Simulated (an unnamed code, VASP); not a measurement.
Two plane-wave programs on MnO2

```
Mn O
1.0
     2.90416    0.00000    0.00000
     0.00000    3.84481    0.00000
     0.00000    0.00000    6.16426
Mn O
2 4
Direct
  0.00000 0.00000 0.65670
  0.50000 0.50000 0.34330
  0.00000 0.50000 0.57820
  0.50000 0.00000 0.42180
  0.00000 0.50000 0.16243
  0.50000 0.00000 0.83757
```

Alike in both runs: task single point; functional PBE; k mesh 6 × 6 × 4; occupations gaussian, width 0.1 eV; collinear spin.

```csv
,VASP,unnamed code
version,VASP 6.6.1,unnamed code
potentials or method,"VASP PAW PBE potentials, release 64 (Mn_pv, O)","scalar-relativistic, plane waves, PAW"
plane-wave cutoff (eV),520,420
valence electrons in the cell,50,54
```

```tsv
	VASP	unnamed code	unnamed code less VASP
gap on the k mesh at the Fermi level (eV)	none	none	-
pressure (GPa)	-6.4	-7.2	-0.78
traceless stress, the component that is largest in VASP (GPa)	-3.65	-4.08	-0.434
rms of the force components (eV/Å)	0.249	0.298	+0.0488
net moment per atom (μB)	1.00	1.00	0.000
size of the moment on the site where the two differ most (μB)	2.79	2.41	-0.381
```

Site moments also hang on the region over which each program counts them. Atom by atom the forces differ by 0.049 eV/Å (rms over components). A gap of «none» marks a metal or a gap that the smearing closes. VASP's potentials hold 50 valence electrons a cell and the unnamed code's 54, so a difference there can come from the potentials and not from the codes.

The k mesh is coarse, so the values compare programs but aren't converged.

How long it took:

- unnamed code: 23 s of wall time on 1 thread of an Arm Neoverse V2, started by `dft run input.yaml --threads 1 --pin off --max-ram 2560MiB --backend cpu --events-out ev --progress --plain --runs-dir out`.

Each run was timed once on a host shared with other jobs, which can slow it. A time includes anything else that the run computed. The unnamed code was a development build. These times show the scale of the cost.
